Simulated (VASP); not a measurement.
Crystal: SiB.

```
Si B
1.0
     2.62509   -3.83118    0.00000
     2.62509    3.83118    0.00000
     0.00000    0.00000    2.81931
Si B
2 2
Direct
  0.66237 0.66237 0.00000
  0.33763 0.33763 0.00000
  0.00000 0.50000 0.00000
  0.50000 0.00000 0.00000
```

The cell was generated, and may not be a known phase.

```yaml
Program: VASP 6.6.1
Task: relaxation of cell and atoms
Functional: PBE
Potentials_or_basis: VASP PAW PBE potentials, release 64 (Si, B)
Cutoff: 500 eV
k_mesh: 5 × 5 × 7
Occupations: gaussian, width 0.2 eV
Spin: no spin polarisation
```

At the start: pressure 29.3 GPa; volume 14.18 Å³/atom.

Problem. How do energy, volume and symmetry change on relaxing?

Solution. Over 27 steps the energy falls by 1236.5 meV/atom and the volume is 11.98 Å³/atom (-15.5 %); space group Cmmm (No. 65, to 0.1 Å) before, P4/mmm (No. 123, to 0.1 Å).

The path:
```tsv
step	energy change (eV)	largest force (eV/Å)	pressure (GPa)	volume (Å³)
1	0.0000	20.9297	29.29	56.71
2	-3.9773	2.5744	-6.95	76.79
3	-4.1807	1.1609	-7.24	75.53
4	-4.2316	0.6506	-7.26	74.93
5	-4.2670	0.0222	-7.17	73.89
6	-3.8296	0.7436	-5.46	65.51
7	-3.8702	0.0942	-5.28	62.84
8	-4.1046	0.5943	-3.24	59.80
9	-4.1797	0.0200	-0.52	58.26
10	-4.1798	0.2048	-1.08	58.49
11	-4.1806	0.1283	-0.84	58.38
12	-4.3507	0.0814	-4.36	57.89
13	-4.3807	0.0024	-5.66	57.63
14	-4.3897	0.1275	-7.70	57.03
15	-4.4755	0.4061	-3.64	53.76
16	-4.4796	0.4849	-2.41	52.98
17	-4.5353	0.5367	-1.33	52.16
18	-4.6129	0.7500	2.82	50.07
19	-4.6439	0.7911	2.40	49.91
20	-4.7305	0.8547	1.47	49.41
21	-4.8109	0.5284	1.98	48.32
22	-4.8665	0.0312	-0.08	48.43
23	-4.8680	0.1528	-0.39	48.45
24	-4.9123	0.1051	-0.86	48.37
25	-4.9445	0.0413	-1.15	48.23
26	-4.9446	0.0379	-1.14	48.22
27	-4.9460	0.0202	-0.34	47.93
```

Final structure:
```cif
data_structure
_symmetry_space_group_name_H-M 'P 1'
_symmetry_Int_Tables_number 1
_cell_length_a 4.7660
_cell_length_b 4.7660
_cell_length_c 2.4303
_cell_angle_alpha 90.000
_cell_angle_beta 90.000
_cell_angle_gamma 119.754
_cell_volume 47.93
loop_
_atom_site_label
_atom_site_type_symbol
_atom_site_fract_x
_atom_site_fract_y
_atom_site_fract_z
_atom_site_occupancy
Si1 Si 0.75021 0.75021 0.00000 1
Si2 Si 0.24979 0.24979 0.00000 1
B1 B 0.00000 0.50000 0.00000 1
B2 B 0.50000 0.00000 0.00000 1
```

Caveat: the volume moved by over 15 % at a fixed basis, so the end points are rough.

Run time: the PBE cell relaxation behind this (4 atoms in its input) needed 4.7 min on one MPI rank of Intel Xeon 8481C. Launch command: `mpirun -np 1 vasp_std > vasp.out`. The host was shared with other jobs, which can slow a run.
